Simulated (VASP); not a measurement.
Ta:

```
Ta
1.0
     3.86158    0.00000    0.00000
    -1.93079    3.34423    0.00000
     0.00000    0.00000    4.38110
Ta
3
Direct
  0.22540 0.00000 0.33333
  0.00000 0.22540 0.66667
  0.77460 0.77460 0.00000
```

- Program: VASP 6.6.1
- Task: relaxation of cell and atoms
- Functional: r2SCAN
- Potentials or basis: VASP PAW PBE potentials, release 64 (Ta_pv)
- Cutoff: 600 eV
- k mesh: 6 × 6 × 4
- Occupations: gaussian, width 0.1 eV
- Spin: no spin polarisation

At the start: pressure 48.6 GPa; volume 18.86 Å³/atom.

Task: How do energy, volume and symmetry change on relaxing?

Result: Over 29 steps the energy falls by 3230.1 meV/atom and the volume is 18.60 Å³/atom (-1.4 %); space group P3_121 (No. 152, to 0.1 Å) before and after.

The path:
| step | energy change (eV) | largest force (eV/Å) | pressure (GPa) | volume (Å³) |
| --- | --- | --- | --- | --- |
| 1 | 0.0000 | 11.6441 | 48.57 | 56.58 |
| 2 | 1.0741 | 0.0238 | -25.95 | 116.64 |
| 3 | -5.1856 | 1.7049 | -19.62 | 76.65 |
| 4 | -5.3240 | 2.2608 | -16.39 | 74.03 |
| 5 | -5.3589 | 2.7203 | -13.03 | 71.68 |
| 6 | -6.7584 | 0.9158 | 4.98 | 59.31 |
| 7 | -6.7588 | 0.8392 | 5.71 | 59.04 |
| 8 | -6.8108 | 0.5020 | -1.95 | 61.95 |
| 9 | -6.8384 | 0.0708 | 0.70 | 60.80 |
| 10 | -6.8384 | 0.0551 | 0.79 | 60.77 |
| 11 | -6.8391 | 0.0527 | -0.55 | 61.31 |
| 12 | -6.8396 | 0.0113 | -0.04 | 61.10 |
| 13 | -6.8403 | 0.0150 | -0.09 | 61.12 |
| 14 | -6.8453 | 0.0257 | -0.27 | 61.18 |
| 15 | -6.8658 | 0.0462 | -0.69 | 61.30 |
| 16 | -6.9469 | 0.0822 | -1.78 | 61.48 |
| 17 | -7.2817 | 0.1404 | -3.42 | 61.67 |
| 18 | -8.2793 | 0.1979 | -8.77 | 61.36 |
| 19 | -9.4385 | 0.0248 | -7.72 | 58.33 |
| 20 | -9.6699 | 0.0352 | -2.98 | 56.74 |
| 21 | -9.2222 | 0.0408 | 11.33 | 52.83 |
| 22 | -9.6860 | 0.0330 | -1.01 | 56.07 |
| 23 | -9.6868 | 0.0308 | -2.04 | 56.35 |
| 24 | -9.6870 | 0.0305 | -1.90 | 56.31 |
| 25 | -9.6871 | 0.0304 | -1.94 | 56.33 |
| 26 | -9.6877 | 0.0302 | -1.76 | 56.27 |
| 27 | -9.6893 | 0.0306 | -1.11 | 56.10 |
| 28 | -9.6903 | 0.0308 | 0.16 | 55.77 |
| 29 | -9.6904 | 0.0308 | -0.03 | 55.81 |

Final structure:
```xyz
3
Lattice="2.9862 0.0000 0.0000 -1.4931 2.5862 0.0000 0.0000 0.0000 7.2270" Properties=species:S:1:pos:R:3 pbc="T T T"
Ta   -0.5350    2.5862    2.4090
Ta    2.5072    0.8297    4.8180
Ta    1.0141    1.7564    0.0000
```

Caveat: a cell axis changed by over 15 % at a fixed basis, so the end point is rough; the PAW data sets were made with another functional, which shifts forces and pressure a little.

Run time: the r2SCAN cell relaxation behind this (3 atoms in its input) needed 20 min of wall time on one MPI rank of Intel Xeon 6975P-C (Granite Rapids). The command was `mpirun -np 1 vasp_std > vasp.out`. The host was shared, so the time is rough.
